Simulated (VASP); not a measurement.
# WS2 in VASP: single point with LDA

Aim: the single point of WS2 with LDA.

Everything below comes from runs of VASP 6.6.1. Logs are shortened: lines on timing, memory, paths and dates and some standing lists are left out, and cuts for length are marked.

## 1. The cell of the first run

The cell holds a slab with vacuum, 3 atoms: a = 3.193 Å, b = 3.193 Å, c = 25.740 Å, α = 90.00°, β = 90.00°, γ = 120.00°.

## 2. Single point, LDA

Input file INCAR:

```
PREC     = Accurate       # precision mode
ENCUT    = 400            # plane-wave cutoff, eV
EDIFF    = 1E-6           # SCF threshold, eV
ISMEAR   = 0              # smearing method
SIGMA    = 0.04           # smearing width, eV
LREAL    = F              # projectors in reciprocal space
LASPH    = T              # aspherical terms in the spheres
NELM     = 120            # most SCF steps
ALGO     = Normal         # electronic algorithm
ISIF     = 2              # what is computed and relaxed
LWAVE    = F              # write WAVECAR
LCHARG   = F              # write CHGCAR
LDIPOL   = T            
IDIPOL   = 3            
DIPOL    = 0.5 0.5 0.358
GGA      = CA             # functional
NBANDS   = 20             # bands
GGA_COMPAT= F            
NELMDL   = -8
```

Input file KPOINTS:

```
regular mesh
0
Gamma
  12 12 1
```

Input file POSCAR:

```
WS2
1.0
    3.1929900070      0.0000000000      0.0000000000
   -1.5964950035      2.7652104601      0.0000000000
    0.0000000000      0.0000000000     25.7400000000
S W
2 1
Direct
    0.6666666667      0.3333333333      0.2981197749
    0.6666666667      0.3333333333      0.4174814186
    0.3333333333      0.6666666667      0.3578123321
```

Potentials or basis: VASP PAW LDA potentials, release 64 (S, W_sv).

Command:

```console
$ cat potpaw_LDA.64/S/POTCAR potpaw_LDA.64/W_sv/POTCAR > POTCAR
$ mpirun -np 1 vasp_std > vasp.out
```

OUTCAR:

```text
PREC = Accurate
   ENCUT = 400
   EDIFF = 1E-6
   ISMEAR = 0
   LREAL = F
   LASPH = T
   NELM = 120
   ISIF = 2
   GGA = CA
   NELMDL = -8

 ion  position               nearest neighbor table
   1  0.667  0.333  0.298-   3 2.40   3 2.40   3 2.40
   2  0.667  0.333  0.417-   3 2.40   3 2.40   3 2.40
   3  0.333  0.667  0.358-   2 2.40   2 2.40   2 2.40   1 2.40   1 2.40   1 2.40

  LATTYP: Found a hexagonal cell.
 ALAT       =     3.1929900070
 C/A-ratio  =     8.0614095076

  Lattice vectors:

 A1 = (   3.1929900070,   0.0000000000,   0.0000000000)
 A2 = (  -1.5964950035,   2.7652104601,   0.0000000000)
 A3 = (   0.0000000000,   0.0000000000,  25.7400000000)

Analysis of symmetry for initial positions (statically):
=====================================================================
 Subroutine PRICEL returns:
 Original cell was already a primitive cell.

 Routine SETGRP: Setting up the symmetry group for a
 hexagonal supercell.

 Subroutine GETGRP returns: Found  6 space group operations
 (whereof  6 operations were pure point group operations)
 out of a pool of 24 trial point group operations.

The static configuration has the point symmetry C_3v.

Analysis of symmetry for dynamics (positions and initial velocities):
=====================================================================
 Subroutine PRICEL returns:
 Original cell was already a primitive cell.

 Routine SETGRP: Setting up the symmetry group for a
 hexagonal supercell.

 Subroutine GETGRP returns: Found  6 space group operations
 (whereof  6 operations were pure point group operations)
 out of a pool of 24 trial point group operations.

The dynamic configuration has the point symmetry C_3v.

 Subroutine INISYM returns: Found  6 space group operations
 (whereof  6 operations are pure point group operations),
 and found     1 'primitive' translations

----------------------------------------------------------------------------------------

                                     Primitive cell

  volume of cell :     227.2659

  direct lattice vectors                    reciprocal lattice vectors
     3.192990007  0.000000000  0.000000000     0.313186073  0.180818063  0.000000000
    -1.596495004  2.765210460  0.000000000     0.000000000  0.361636127  0.000000000
     0.000000000  0.000000000 25.740000000     0.000000000  0.000000000  0.038850039

  length of vectors
     3.192990007  3.192990007 25.740000000     0.361636127  0.361636127  0.038850039

  position of ions in fractional coordinates (direct lattice)
     0.666666667  0.333333333  0.298119775
     0.666666667  0.333333333  0.417481419
     0.333333333  0.666666667  0.357812332

  ion indices of the primitive-cell ions
   primitive index   ion index
                 1           1
                 2           2
                 3           3

----------------------------------------------------------------------------------------

 KPOINTS: regular mesh

Automatic generation of k-mesh.
 Grid dimensions read from file:
 generate k-points for:   12   12    1

 Generating k-lattice:

  Cartesian coordinates                     Fractional coordinates (reciprocal lattice)
     0.026098839  0.015068172  0.000000000     0.083333333  0.000000000  0.000000000
     0.000000000  0.030136344  0.000000000     0.000000000  0.083333333  0.000000000
     0.000000000  0.000000000  0.038850039     0.000000000  0.000000000  1.000000000

  Length of vectors
     0.030136344  0.030136344  0.038850039

  Shift w.r.t. Gamma in fractional coordinates (k-lattice)
     0.000000000  0.000000000  0.000000000

 Subroutine IBZKPT returns following result:
 ===========================================

 Found     19 irreducible k-points:

 Following reciprocal coordinates:
            Coordinates               Weight
  0.000000  0.000000  0.000000      1.000000
  0.083333 -0.000000  0.000000      6.000000
  0.166667  0.000000  0.000000      6.000000
  0.250000 -0.000000  0.000000      6.000000
  0.333333  0.000000  0.000000      6.000000
  0.416667  0.000000  0.000000      6.000000
[... 11 lines left out ...]
  0.333333  0.250000  0.000000     12.000000
  0.333333  0.333333  0.000000      2.000000
   k-points           NKPTS =     19   k-points in BZ     NKDIM =     19   number of bands    NBANDS=     20
   number of dos      NEDOS =    301   number of ions     NIONS =      3
   total plane-waves  NPLWV =  96768
   dimension x,y,z NGX =    24 NGY =   24 NGZ =  168
   dimension x,y,z NGXF=    48 NGYF=   48 NGZF=  336
   ions per type =               2   1
   NGX,Y,Z   is equivalent  to a cutoff of  12.50, 12.50, 10.85 a.u.
   NGXF,Y,Z  is equivalent  to a cutoff of  24.99, 24.99, 21.70 a.u.
 SYSTEM =  unknown system
   PREC   = accura    normal or accurate (medium, high low for compatibility)
   ISTART =      0    job   : 0-new  1-cont  2-samecut
   ICHARG =      2    charge: 1-file 2-atom 10-const
   ISPIN  =      1    spin polarized calculation?
   LNONCOLLINEAR =      F non collinear calculations
   LSORBIT =      F    spin-orbit coupling
   LASPH  =      T    aspherical Exc in radial PAW
   ENCUT  =  400.0 eV  29.40 Ry    5.42 a.u.   5.21  5.21 41.98*2*pi/ulx,y,z
   NELM   =    120;   NELMIN=  2; NELMDL= -8     # of ELM steps
   EDIFF  = 0.1E-05   stopping-criterion for ELM
   LREAL  =      F    real-space projection
   EDIFFG = 0.1E-04   stopping-criterion for IOM
   NSW    =      0    number of steps for IOM
   IBRION =     -1    ionic relax: 0-MD 1-quasi-New 2-CG
   NFREE  =      0    steps in history (QN), initial steepest desc. (CG)
   ISIF   =      2    stress and relaxation
   ISYM   =      2    0-nonsym 1-usesym 2-fastsym
   POTIM  = 0.5000    time-step for ionic-motion
   TEBEG  =    0.0;   TEEND  =   0.0 temperature during run
   PSTRESS=    0.0 pullay stress
   NELECT =      26.0000    total number of electrons
   NUPDOWN=      -1.0000    fix difference up-down
   EMIN   =  10.00;   EMAX   =-10.00  energy-range for DOS
   EFERMI =   0.00;   METHOD = LEGACY
   ISMEAR =     0;   SIGMA  =   0.04  broadening in eV -4-tet -1-fermi 0-gaus
   EFERMI_NEDOS =   21; number of points for ismear=-14 and -15
   IALGO  =     38    algorithm
   IMIX   =      4    mixing-type and parameters
     AMIX     =   0.40;   BMIX     =  1.00
     AMIX_MAG =   1.60;   BMIX_MAG =  1.00
  volume/ion in A,a.u.               =      75.76       511.22
  Fermi-wavevector in a.u.,A,eV,Ry     =   0.794733  1.501827  8.593445  0.631600
  Thomas-Fermi vector in A             =   1.900923
   LORBIT       =      0    0 simple, 1 ext, 2 COOP (PROOUT), +10 PAW based schemes
   GGA     = CA    functional components
   LHFCALC =     F    Hartree Fock is set to
   AEXX    =    0.0000 exact exchange contribution
   IVDW    =     0    specifies the selected vdW correction
   LEPSILON=     F    determine dielectric tensor
   LRPA    =     F    only Hartree local field effects (RPA)
 non-spin polarized calculation
 Gauss-broadening in eV      SIGMA  =   0.04
  energy-cutoff  :      400.00
  volume of cell :      227.27
 maximum number of plane-waves:      4153
 NGX is ok and might be reduce to    24
   NGX = 11   NGY = 11   NGZ = 83

 dipolmoment           0.000000      0.000000     -0.000012 electrons x Angstroem

 number of electron      26.0000003 magnetization

 dipolmoment           0.000000      0.000000      0.000021 electrons x Angstroem

 Free energy of the ion-electron system (eV)
  ---------------------------------------------------
  ext. energy  EPLUGINS =         0.00000000
  ---------------------------------------------------
  free energy    TOTEN  =       -26.11028653 eV

  energy without entropy =      -26.11028653  energy(sigma->0) =      -26.11028653

 E-fermi :  -2.6058     XC(G=0):  -3.0536

 val. band max:       -2.9275261338   @ k =   0.0000   0.0000   0.0000
 cond. band min:      -1.3715007035   @ k =   0.3333   0.3333   0.0000
 fundamental gap:      1.5560254303
 Fermi energy:        -2.6058471919

 k-point     1 :       0.0000    0.0000    0.0000
  band No.  band energies     occupation
      1     -76.5654      2.00000
      2     -41.0743      2.00000
      3     -40.9313      2.00000
      4     -40.9313      2.00000
      5     -17.7506      2.00000
      6     -15.9809      2.00000
[... 12 lines left out ...]
     19       2.6102      0.00000
     20       2.7244      0.00000

 k-point     2 :       0.0833   -0.0000    0.0000
  band No.  band energies     occupation
      1     -76.5643      2.00000
      2     -41.0702      2.00000
      3     -40.9542      2.00000
      4     -40.9366      2.00000
      5     -17.6354      2.00000
      6     -15.9430      2.00000
[... 12 lines left out ...]
     19       2.7451      0.00000
     20       2.9847      0.00000

 k-point     3 :       0.1667    0.0000    0.0000
  band No.  band energies     occupation
      1     -76.5612      2.00000
      2     -41.0589      2.00000
      3     -41.0164      2.00000
      4     -40.9511      2.00000
      5     -17.3077      2.00000
      6     -15.8353      2.00000
[... 12 lines left out ...]
     19       3.1338      0.00000
     20       3.6023      0.00000

 k-point     4 :       0.2500   -0.0000    0.0000
  band No.  band energies     occupation
      1     -76.5571      2.00000
      2     -41.1003      2.00000
      3     -41.0435      2.00000
      4     -40.9708      2.00000
      5     -16.8225      2.00000
      6     -15.6778      2.00000
[... 12 lines left out ...]
     19       3.7238      0.00000
     20       4.2613      0.00000

 k-point     5 :       0.3333    0.0000    0.0000
  band No.  band energies     occupation
      1     -76.5529      2.00000
      2     -41.1829      2.00000
      3     -41.0279      2.00000
      4     -40.9905      2.00000
      5     -16.2762      2.00000
      6     -15.5057      2.00000
[... 12 lines left out ...]
     19       4.3098      0.00000
     20       4.4187      0.00000

 k-point     6 :       0.4167    0.0000    0.0000
  band No.  band energies     occupation
      1     -76.5498      2.00000
      2     -41.2427      2.00000
      3     -41.0166      2.00000
      4     -41.0048      2.00000
      5     -15.8185      2.00000
      6     -15.3682      2.00000
[... 12 lines left out ...]
     19       4.5448      0.00000
     20       4.7183      0.00000

 k-point     7 :       0.5000   -0.0000    0.0000
  band No.  band energies     occupation
      1     -76.5487      2.00000
      2     -41.2644      2.00000
      3     -41.0124      2.00000
      4     -41.0100      2.00000
      5     -15.6336      2.00000
      6     -15.3150      2.00000
[... 12 lines left out ...]
     19       4.6468      0.00000
     20       4.9878      0.00000
[... 162 lines left out ...]
 k-point    15 :       0.3333    0.1667    0.0000
  band No.  band energies     occupation
      1     -76.5487      2.00000
      2     -41.2230      2.00000
      3     -41.0530      2.00000
      4     -41.0124      2.00000
      5     -15.6540      2.00000
      6     -15.2936      2.00000
[... 12 lines left out ...]
     19       5.3078      0.00000
     20       5.4686      0.00000

 k-point    16 :       0.4167    0.1667    0.0000
  band No.  band energies     occupation
      1     -76.5477      2.00000
      2     -41.2374      2.00000
      3     -41.0621      2.00000
      4     -41.0088      2.00000
      5     -15.4913      2.00000
      6     -15.2415      2.00000
[... 12 lines left out ...]
     19       5.7181      0.00000
     20       6.1530      0.00000

 k-point    17 :       0.2500    0.2500    0.0000
  band No.  band energies     occupation
      1     -76.5487      2.00000
      2     -41.2033      2.00000
      3     -41.0732      2.00000
      4     -41.0124      2.00000
      5     -15.6607      2.00000
      6     -15.2863      2.00000
[... 12 lines left out ...]
     19       5.0795      0.00000
     20       5.4775      0.00000

 k-point    18 :       0.3333    0.2500    0.0000
  band No.  band energies     occupation
      1     -76.5472      2.00000
      2     -41.2075      2.00000
      3     -41.1066      2.00000
      4     -41.0067      2.00000
      5     -15.4090      2.00000
      6     -15.1963      2.00000
[... 12 lines left out ...]
     19       4.7556      0.00000
     20       6.0535      0.00000

 k-point    19 :       0.3333    0.3333    0.0000
  band No.  band energies     occupation
      1     -76.5466      2.00000
      2     -41.1820      2.00000
      3     -41.1460      2.00000
      4     -41.0046      2.00000
      5     -15.3174      2.00000
      6     -15.1573      2.00000
[... 12 lines left out ...]
     19       4.0094      0.00000
     20       6.2329      0.00000

------------------------ aborting loop because EDIFF is reached ----------------------------------------

 vacuum level on the upper side and lower side of the slab       (xc-potential included)        -0.008        -0.008

  FORCE on cell =-STRESS in cart. coord.  units (eV):
  Direction    XX          YY          ZZ          XY          YZ          ZX
  --------------------------------------------------------------------------------------
  -------------------------------------------------------------------------------------
  Total       -1.9737087     -1.9737087      0.1106355     -0.0000000      0.0000000      0.0000000
  in kB      -13.9142356    -13.9142356      0.7799572     -0.0000000      0.0000000      0.0000000
  external PRESSURE =      -9.0161713 kB  Pullay stress =       0.0000000 kB

 VOLUME and BASIS-vectors are now :
 -----------------------------------------------------------------------------
  energy-cutoff  :      400.00
  volume of cell :      227.27
      direct lattice vectors                 reciprocal lattice vectors
     3.192990007  0.000000000  0.000000000     0.313186073  0.180818063  0.000000000
    -1.596495004  2.765210460  0.000000000     0.000000000  0.361636127  0.000000000
     0.000000000  0.000000000 25.740000000     0.000000000  0.000000000  0.038850039

 POSITION                                       TOTAL-FORCE (eV/Angst)
 -----------------------------------------------------------------------------------
      1.59650      0.92174      7.67360         0.000000     -0.000000     -0.039617
      1.59650      0.92174     10.74597         0.000000      0.000000      0.049348
     -0.00000      1.84347      9.21009        -0.000000     -0.000000     -0.009731
 -----------------------------------------------------------------------------------
    total drift:                               -0.000000      0.000000     -0.000363

  FREE ENERGIE OF THE ION-ELECTRON SYSTEM (eV)
  ---------------------------------------------------
  free  energy   TOTEN  =       -26.1102865261 eV

  energy  without entropy=      -26.1102865261  energy(sigma->0) =      -26.11028653

 vacuum level on the upper side and lower side of the slab         2.961         2.961
```

Run time: 2.3 min. Hardware: 1 thread of Intel Xeon (Emerald Rapids), shared host; peak memory 0.25 GiB.

Results:

```yaml
Free_energy: -26.1103 eV
Largest_force: 0.049 eV/Å
Band_gap_on_the_k_mesh: 1.56 eV (least direct gap 1.70 eV)
```

Forces on the atoms (eV/Å):
```
S    0.000  0.000 -0.040
S    0.000  0.000  0.049
W    0.000  0.000 -0.010
```

Caveat: spin-orbit coupling is left out, which moves the levels of the heavy elements.
